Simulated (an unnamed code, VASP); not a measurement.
# One calculation of SnPb3S4, two programs

INCAR

```
PREC = Accurate
ENCUT = 520
EDIFF = 1E-6
ISMEAR = 0
SIGMA = 0.1
LREAL = F
LASPH = T
NELM = 80
ALGO = Normal
ISIF = 2
LWAVE = F
LCHARG = F
GGA = PE
NBANDS = 50
```

KPOINTS

```
regular mesh
0
Gamma
  4 4 4
```

File POSCAR:

```
SnPb3S4
1.0
    4.2392217700     -5.9951649300      0.0000000000
    4.2392217700      5.9951649300      0.0000000000
    0.0000000000      0.0000000000      4.2392217700
Sn Pb S
1 3 4
Direct
    0.5000000000      0.5000000000      0.5000000000
    0.0000000000      0.5000000000      0.0000000000
    0.5000000000      0.0000000000      0.0000000000
    0.0000000000      0.0000000000      0.5000000000
    0.2500000000      0.2500000000      0.0000000000
    0.7500000000      0.7500000000      0.0000000000
    0.2500000000      0.7500000000      0.5000000000
    0.7500000000      0.2500000000      0.5000000000
```

Input for the unnamed code:

```yaml
crystal:
  lattice:
    - [4.23922177, -5.99516493, 0.0]
    - [4.23922177, 5.99516493, 0.0]
    - [0.0, 0.0, 4.23922177]
  atoms:
    - { symbol: Sn, position: [0.5, 0.5, 0.5] }
    - { symbol: Pb, position: [0.0, 0.5, 0.0] }
    - { symbol: Pb, position: [0.5, 0.0, 0.0] }
    - { symbol: Pb, position: [0.0, 0.0, 0.5] }
    - { symbol: S, position: [0.25, 0.25, 0.0] }
    - { symbol: S, position: [0.75, 0.75, 0.0] }
    - { symbol: S, position: [0.25, 0.75, 0.5] }
    - { symbol: S, position: [0.75, 0.25, 0.5] }
basis:
  ecutwfc: 420
kpoints:
  mp_grid: { grid: [4, 4, 4] }
hamiltonian:
  xc: pbe
scf:
  occupations: { method: gaussian, width: 0.1 }
  lower_state_search: "off"
output:
  forces: true
  stress: true
  eigenvalues: true
```

Alike in both runs: task single point; functional PBE; k mesh 4 × 4 × 4; occupations gaussian, width 0.1 eV; no spin polarisation.

|  | VASP | unnamed code |
| --- | --- | --- |
| version | VASP 6.6.1 | unnamed code |
| potentials or method | VASP PAW PBE potentials, release 64 (Sn_d, Pb_d, S) | scalar-relativistic, plane waves, PAW |
| plane-wave cutoff (eV) | 520 | 420 |
| valence electrons in the cell | 80 | 80 |

VASP gave:

```
gap on the k mesh at the Fermi level (eV) : 0.13
least direct gap on the mesh (eV)         : 0.13
pressure (GPa)                            : -0.7
rms of the force components (eV/Å)        : 0.084
```

Q: What did the unnamed code give for the same quantities?

A: gap on the k mesh at the Fermi level (eV): 0.12; least direct gap on the mesh (eV): 0.12; pressure (GPa): -0.6; rms of the force components (eV/Å): 0.084.

Atom by atom the forces differ by 0.000 eV/Å (rms over components).

Neither program's run includes spin-orbit coupling.

Cost of the runs:

- unnamed code: 3.4 s of wall time on 1 thread of an AMD EPYC 9R45 (Zen 5), started by `dft run input.yaml --threads 1 --pin off --max-ram 2560MiB --backend cpu --events-out ev --progress --plain --runs-dir out`.

Each time is that of a single run on a host shared with other jobs, which can slow it. A run may also have computed things that aren't shown. The unnamed code was a development build. These times show the scale of the cost.
